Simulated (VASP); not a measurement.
Here is a VASP 6.6.1 calculation.

INCAR

```
SYSTEM = BeZn15O15
PREC = Accurate ; ENCUT = 520
EDIFF = 1E-6 ; ISMEAR = -1
SIGMA = 0.01 ; LREAL = Auto
LASPH = .True. ; NELM = 120
ALGO = Normal ; ISIF = 2
LWAVE = .False. ; LCHARG = .True.
GGA = PE ; LELF = .True.
LVHAR = .True. ; NBANDS = 157
NELECT = 270.0 ; GGA_COMPAT = .False.
```

KPOINTS

```
regular mesh
0
Gamma
  1 1 1
  0 0 0
```

The input POSCAR:

```
BeZn15O15
1.0
    6.5598299812     -0.0000000007      0.0000000000
   -3.2799149912      5.6809794093      0.0000000000
    0.0000000000      0.0000000000     10.5880969600
Zn O Be
15 15 1
Direct
    0.3249338968      0.1628078753      0.2058328095
    0.1620686191      0.3328949389     -0.0045614036
    0.3519099021      0.1762887501      0.7486867719
    0.1415130053      0.3629206148      0.5149523073
    0.3337465392      0.6672074845      0.2424928690
    0.1620669854      0.8298492920     -0.0045557756
    0.3463615461      0.6735234831      0.7610717875
    0.1415241390      0.7793238788      0.5149360770
    0.8251641839      0.1692721277      0.2560251381
    0.6729279868      0.3368030126     -0.0030266894
    0.8321836699      0.1665067990      0.7497922805
    0.8251685358      0.6565931825      0.2560298866
    0.6748805602      0.8377785715      0.0062531673
    0.8321825580      0.6663396225      0.7497894494
    0.6625372801      0.8316164331      0.5055010333
    0.1565332473      0.3305095104      0.1890032987
    0.3362349352      0.1684546728      0.9367081015
    0.1761726967      0.3368039257      0.6909952128
    0.3366665164      0.6686741561      0.4338332956
    0.1565396903      0.8267070443      0.1890114773
    0.3387777946      0.6697286152      0.9454394058
    0.1761752520      0.8400387507      0.6909867451
    0.8133974090      0.1926970239      0.4517224821
    0.6607255928      0.3307141026      0.1862240767
    0.8319377895      0.1664288127      0.9344233348
    0.6800971073      0.3403902842      0.6596347245
    0.8134119219      0.6214009600      0.4517234784
    0.6729639750      0.8368275247      0.1975999814
    0.8319412369      0.6661866506      0.9344214744
    0.6701230994      0.8353970279      0.6882583782
    0.7407827234      0.3707380346      0.5158378388
```

Potentials or basis: VASP PAW PBE potentials, release 64 (Zn, O, Be).

Command:

```console
$ cat potpaw_PBE.64/Zn/POTCAR potpaw_PBE.64/O/POTCAR potpaw_PBE.64/Be/POTCAR > POTCAR
$ mpirun -np 1 vasp_gam > vasp.out
```

(1) Estimate the largest force.

Answers

(1) 0.050 eV/Å.

Caveat: the k points lie up to 1.11 Å⁻¹ apart; the cell carries a net charge on a neutralising background, which shifts energy and pressure.

Timing: the PBE single point behind this (31 atoms in its input) took 2 min of wall time on one MPI rank of Intel Xeon 6975P-C (Granite Rapids). The host was shared, so the time is rough.
